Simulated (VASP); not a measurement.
# ZrSi7 (Im-3m) in VASP: single point with PBE

Aim: the single point of ZrSi7 with PBE.

Program: VASP 6.6.1. These are calculated values, not measurements. Logs are shortened: lines on timing, memory, paths and dates and some standing lists are left out, and cuts for length are marked.

## 1. The cell of the first run

It takes space group Im-3m (No. 229, cubic). The conventional cell has a = 6.320 Å, b = 6.320 Å, c = 6.320 Å, α = 90.00°, β = 90.00°, γ = 90.00°. Zr (site symmetry m-3m) has 14 Si at 2.74 to 3.16 Å within 3.6 Å. Within 3.6 Å of Si (site symmetry 4/mmm) lie 12 Si at 2.74 to 3.16 Å and 2 Zr at 3.16 Å. Si (site symmetry -3m) has 2 Zr at 2.74 Å and 12 Si at 2.74 to 3.16 Å within 3.6 Å.

The cell was generated, and may not be a known phase.

## 2. Single point, PBE

The input, INCAR:

```
PREC = Accurate ; ENCUT = 500
EDIFF = 1E-6 ; ISMEAR = 0
SIGMA = 0.2 ; LREAL = False
LASPH = True ; NELM = 120
ALGO = Normal ; ISIF = 2
LWAVE = False ; LCHARG = False
GGA = PE ; NBANDS = 30
GGA_COMPAT = False
```

The input, KPOINTS:

```
regular mesh
0
Gamma
  4 4 4
```

The input, POSCAR:

```
ZrSi7
1.0
   -3.1601836500      3.1601836500      3.1601836500
    3.1601836500     -3.1601836500      3.1601836500
    3.1601836500      3.1601836500     -3.1601836500
Zr Si
1 7
Direct
    0.0000000000      0.0000000000      0.0000000000
    0.0000000000      0.5000000000      0.5000000000
    0.5000000000      0.5000000000      0.0000000000
    0.5000000000      0.0000000000      0.5000000000
    0.0000000000      0.0000000000      0.5000000000
    0.0000000000      0.5000000000      0.0000000000
    0.5000000000      0.0000000000      0.0000000000
    0.5000000000      0.5000000000      0.5000000000
```

Potentials or basis: VASP PAW PBE potentials, release 64 (Zr_sv, Si).

Run with:

```
$ cat potpaw_PBE.64/Zr_sv/POTCAR potpaw_PBE.64/Si/POTCAR > POTCAR
$ mpirun -np 1 vasp_std > vasp.out
```

OUTCAR:

```text
PREC = Accurate
   ENCUT = 500
   EDIFF = 1E-6
   ISMEAR = 0
   LREAL = False
   LASPH = True
   NELM = 120
   ISIF = 2
   GGA = PE

 ion  position               nearest neighbor table
   1  0.000  0.000  0.000-   5 2.74   6 2.74   7 2.74   8 2.74   5 2.74   6 2.74   7 2.74   8 2.74
                             4 3.16   2 3.16   2 3.16   4 3.16   3 3.16   3 3.16
   2  0.000  0.500  0.500-   5 2.74   6 2.74   7 2.74   8 2.74   6 2.74   5 2.74   8 2.74   7 2.74
                             1 3.16   1 3.16
   3  0.500  0.500  0.000-   5 2.74   6 2.74   7 2.74   8 2.74   8 2.74   7 2.74   6 2.74   5 2.74
                             1 3.16   1 3.16
   4  0.500  0.000  0.500-   5 2.74   6 2.74   7 2.74   8 2.74   7 2.74   8 2.74   5 2.74   6 2.74
                             1 3.16   1 3.16
   5  0.000  0.000  0.500-   1 2.74   2 2.74   3 2.74   4 2.74   1 2.74   2 2.74   4 2.74   3 2.74

   6  0.000  0.500  0.000-   1 2.74   2 2.74   3 2.74   4 2.74   2 2.74   1 2.74   3 2.74   4 2.74

   7  0.500  0.000  0.000-   1 2.74   2 2.74   3 2.74   4 2.74   4 2.74   3 2.74   1 2.74   2 2.74

   8  0.500  0.500  0.500-   1 2.74   2 2.74   3 2.74   4 2.74   3 2.74   4 2.74   2 2.74   1 2.74

  LATTYP: Found a body centered cubic cell.
 ALAT       =     6.3203673000

  Lattice vectors:

 A1 = (  -3.1601836500,   3.1601836500,   3.1601836500)
 A2 = (   3.1601836500,  -3.1601836500,   3.1601836500)
 A3 = (   3.1601836500,   3.1601836500,  -3.1601836500)

Analysis of symmetry for initial positions (statically):
=====================================================================
 Subroutine PRICEL returns:
 Original cell was already a primitive cell.

 Routine SETGRP: Setting up the symmetry group for a
 body centered cubic supercell.

 Subroutine GETGRP returns: Found 48 space group operations
 (whereof 48 operations were pure point group operations)
 out of a pool of 48 trial point group operations.

The static configuration has the point symmetry O_h .

Analysis of symmetry for dynamics (positions and initial velocities):
=====================================================================
 Subroutine PRICEL returns:
 Original cell was already a primitive cell.

 Routine SETGRP: Setting up the symmetry group for a
 body centered cubic supercell.

 Subroutine GETGRP returns: Found 48 space group operations
 (whereof 48 operations were pure point group operations)
 out of a pool of 48 trial point group operations.

The dynamic configuration has the point symmetry O_h .

 Subroutine INISYM returns: Found 48 space group operations
 (whereof 48 operations are pure point group operations),
 and found     1 'primitive' translations

----------------------------------------------------------------------------------------

                                     Primitive cell

  volume of cell :     126.2400

  direct lattice vectors                    reciprocal lattice vectors
    -3.160183650  3.160183650  3.160183650     0.000000000  0.158218653  0.158218653
     3.160183650 -3.160183650  3.160183650     0.158218653  0.000000000  0.158218653
     3.160183650  3.160183650 -3.160183650     0.158218653  0.158218653  0.000000000

  length of vectors
     5.473598643  5.473598643  5.473598643     0.223754965  0.223754965  0.223754965

  position of ions in fractional coordinates (direct lattice)
     0.000000000  0.000000000  0.000000000
     0.000000000  0.500000000  0.500000000
     0.500000000  0.500000000  0.000000000
     0.500000000  0.000000000  0.500000000
     0.000000000  0.000000000  0.500000000
     0.000000000  0.500000000  0.000000000
     0.500000000  0.000000000  0.000000000
     0.500000000  0.500000000  0.500000000

  ion indices of the primitive-cell ions
   primitive index   ion index
                 1           1
                 2           2
                 3           3
                 4           4
                 5           5
                 6           6
                 7           7
                 8           8

----------------------------------------------------------------------------------------

 KPOINTS: regular mesh

Automatic generation of k-mesh.
 Grid dimensions read from file:
 generate k-points for:    4    4    4

 Generating k-lattice:

  Cartesian coordinates                     Fractional coordinates (reciprocal lattice)
     0.000000000  0.039554663  0.039554663     0.250000000  0.000000000  0.000000000
     0.039554663  0.000000000  0.039554663     0.000000000  0.250000000  0.000000000
     0.039554663  0.039554663  0.000000000     0.000000000  0.000000000  0.250000000

  Length of vectors
     0.055938741  0.055938741  0.055938741

  Shift w.r.t. Gamma in fractional coordinates (k-lattice)
     0.000000000  0.000000000  0.000000000

 Subroutine IBZKPT returns following result:
 ===========================================

 Found      8 irreducible k-points:

 Following reciprocal coordinates:
            Coordinates               Weight
  0.000000  0.000000  0.000000      1.000000
  0.250000  0.000000  0.000000     12.000000
  0.500000  0.000000  0.000000      6.000000
  0.250000  0.250000  0.000000     24.000000
  0.250000  0.250000  0.250000      2.000000
 -0.250000  0.250000  0.250000      6.000000
  0.500000  0.500000  0.250000     12.000000
  0.500000  0.500000  0.500000      1.000000
   k-points           NKPTS =      8   k-points in BZ     NKDIM =      8   number of bands    NBANDS=     30
   number of dos      NEDOS =    301   number of ions     NIONS =      8
   total plane-waves  NPLWV =  64000
   dimension x,y,z NGX =    40 NGY =   40 NGZ =   40
   dimension x,y,z NGXF=    80 NGYF=   80 NGZF=   80
   ions per type =               1   7
   NGX,Y,Z   is equivalent  to a cutoff of  12.15, 12.15, 12.15 a.u.
   NGXF,Y,Z  is equivalent  to a cutoff of  24.30, 24.30, 24.30 a.u.
 SYSTEM =  unknown system
   PREC   = accura    normal or accurate (medium, high low for compatibility)
   ISTART =      0    job   : 0-new  1-cont  2-samecut
   ICHARG =      2    charge: 1-file 2-atom 10-const
   ISPIN  =      1    spin polarized calculation?
   LNONCOLLINEAR =      F non collinear calculations
   LSORBIT =      F    spin-orbit coupling
   LASPH  =      T    aspherical Exc in radial PAW
   ENCUT  =  500.0 eV  36.75 Ry    6.06 a.u.   9.98  9.98  9.98*2*pi/ulx,y,z
   NELM   =    120;   NELMIN=  2; NELMDL= -5     # of ELM steps
   EDIFF  = 0.1E-05   stopping-criterion for ELM
   LREAL  =      F    real-space projection
   EDIFFG = 0.1E-04   stopping-criterion for IOM
   NSW    =      0    number of steps for IOM
   IBRION =     -1    ionic relax: 0-MD 1-quasi-New 2-CG
   NFREE  =      0    steps in history (QN), initial steepest desc. (CG)
   ISIF   =      2    stress and relaxation
   ISYM   =      2    0-nonsym 1-usesym 2-fastsym
   POTIM  = 0.5000    time-step for ionic-motion
   TEBEG  =    0.0;   TEEND  =   0.0 temperature during run
   PSTRESS=    0.0 pullay stress
   NELECT =      40.0000    total number of electrons
   NUPDOWN=      -1.0000    fix difference up-down
   EMIN   =  10.00;   EMAX   =-10.00  energy-range for DOS
   EFERMI =   0.00;   METHOD = LEGACY
   ISMEAR =     0;   SIGMA  =   0.20  broadening in eV -4-tet -1-fermi 0-gaus
   EFERMI_NEDOS =   21; number of points for ismear=-14 and -15
   IALGO  =     38    algorithm
   IMIX   =      4    mixing-type and parameters
     AMIX     =   0.40;   BMIX     =  1.00
     AMIX_MAG =   1.60;   BMIX_MAG =  1.00
  volume/ion in A,a.u.               =      15.78       106.49
  Fermi-wavevector in a.u.,A,eV,Ry     =   1.116081  2.109088 16.947928  1.245638
  Thomas-Fermi vector in A             =   2.252692
   LORBIT       =      0    0 simple, 1 ext, 2 COOP (PROOUT), +10 PAW based schemes
   GGA     = PE    functional components
   LHFCALC =     F    Hartree Fock is set to
   AEXX    =    0.0000 exact exchange contribution
   IVDW    =     0    specifies the selected vdW correction
   LEPSILON=     F    determine dielectric tensor
   LRPA    =     F    only Hartree local field effects (RPA)
 non-spin polarized calculation
 Gauss-broadening in eV      SIGMA  =   0.20
  energy-cutoff  :      500.00
  volume of cell :      126.24
 maximum number of plane-waves:      3252
   NGX = 19   NGY = 19   NGZ = 19

 number of electron      40.0000005 magnetization

 Free energy of the ion-electron system (eV)
  ---------------------------------------------------
  ext. energy  EPLUGINS =         0.00000000
  ---------------------------------------------------
  free energy    TOTEN  =       -44.55233273 eV

  energy without entropy =      -44.44493377  energy(sigma->0) =      -44.49863325

 E-fermi :   9.5926     XC(G=0): -11.1246

 val. band max:        9.5913673253   @ k =  -0.2500   0.2500   0.2500
 cond. band min:       9.6332147459   @ k =   0.5000   0.5000   0.2500
 fundamental gap:      0.0418474207
 Fermi energy:         9.5925705488

 k-point     1 :       0.0000    0.0000    0.0000
  band No.  band energies     occupation
      1     -39.2534      2.00000
      2     -17.3995      2.00000
      3     -17.3995      2.00000
      4     -17.3995      2.00000
      5      -3.5153      2.00000
      6       2.4082      2.00000
[... 22 lines left out ...]
     29      14.6917      0.00000
     30      15.4363      0.00000

 k-point     2 :       0.2500    0.0000    0.0000
  band No.  band energies     occupation
      1     -39.2533      2.00000
      2     -17.4034      2.00000
      3     -17.4011      2.00000
      4     -17.3996      2.00000
      5      -3.0476      2.00000
      6       0.3735      2.00000
[... 22 lines left out ...]
     29      13.9554      0.00000
     30      14.5741      0.00000

 k-point     3 :       0.5000    0.0000    0.0000
  band No.  band energies     occupation
      1     -39.2533      2.00000
      2     -17.4073      2.00000
      3     -17.4027      2.00000
      4     -17.3997      2.00000
      5      -1.8539      2.00000
      6      -1.5301      2.00000
[... 154 lines left out ...]
     29      13.2396      0.00000
     30      13.7715      0.00000

 k-point     8 :       0.5000    0.5000    0.5000
  band No.  band energies     occupation
      1     -39.2531      2.00000
      2     -17.4061      2.00000
      3     -17.4061      2.00000
      4     -17.4061      2.00000
      5      -0.4353      2.00000
      6      -0.4353      2.00000
[... 22 lines left out ...]
     29      12.3763      0.00000
     30      13.2751      0.00000

------------------------ aborting loop because EDIFF is reached ----------------------------------------

  FORCE on cell =-STRESS in cart. coord.  units (eV):
  Direction    XX          YY          ZZ          XY          YZ          ZX
  --------------------------------------------------------------------------------------
  -------------------------------------------------------------------------------------
  Total       -0.5238814     -0.5238814     -0.5238814     -0.0000000     -0.0000000      0.0000000
  in kB       -6.6488508     -6.6488508     -6.6488508     -0.0000000     -0.0000000      0.0000000
  external PRESSURE =      -6.6488508 kB  Pullay stress =       0.0000000 kB

 VOLUME and BASIS-vectors are now :
 -----------------------------------------------------------------------------
  energy-cutoff  :      500.00
  volume of cell :      126.24
      direct lattice vectors                 reciprocal lattice vectors
    -3.160183650  3.160183650  3.160183650     0.000000000  0.158218653  0.158218653
     3.160183650 -3.160183650  3.160183650     0.158218653  0.000000000  0.158218653
     3.160183650  3.160183650 -3.160183650     0.158218653  0.158218653  0.000000000

 POSITION                                       TOTAL-FORCE (eV/Angst)
 -----------------------------------------------------------------------------------
      0.00000      0.00000      0.00000        -0.000000      0.000000     -0.000000
      3.16018      0.00000      0.00000        -0.000000      0.000000      0.000000
      0.00000      0.00000      3.16018        -0.000000      0.000000     -0.000000
      0.00000      3.16018      0.00000         0.000000      0.000000      0.000000
      1.58009      1.58009     -1.58009         0.000000      0.000000      0.000000
      1.58009     -1.58009      1.58009        -0.000000     -0.000000     -0.000000
     -1.58009      1.58009      1.58009         0.000000     -0.000000      0.000000
      1.58009      1.58009      1.58009        -0.000000     -0.000000      0.000000
 -----------------------------------------------------------------------------------
    total drift:                                0.000000      0.000000      0.000000

  FREE ENERGIE OF THE ION-ELECTRON SYSTEM (eV)
  ---------------------------------------------------
  free  energy   TOTEN  =       -44.5523327298 eV

  energy  without entropy=      -44.4449337697  energy(sigma->0) =      -44.49863325
```

It took 32 s on 1 thread of Intel Xeon (Emerald Rapids), shared host; peak memory 0.24 GiB.

Results:

```yaml
Free_energy: -44.5523 eV
Pressure: -0.7 GPa
Band_gap_on_the_k_mesh: zero (bands 20 and 21 overlap by 1.01 eV)
```

The gap in the log of VASP goes by the Fermi energy; the results here count the filled bands.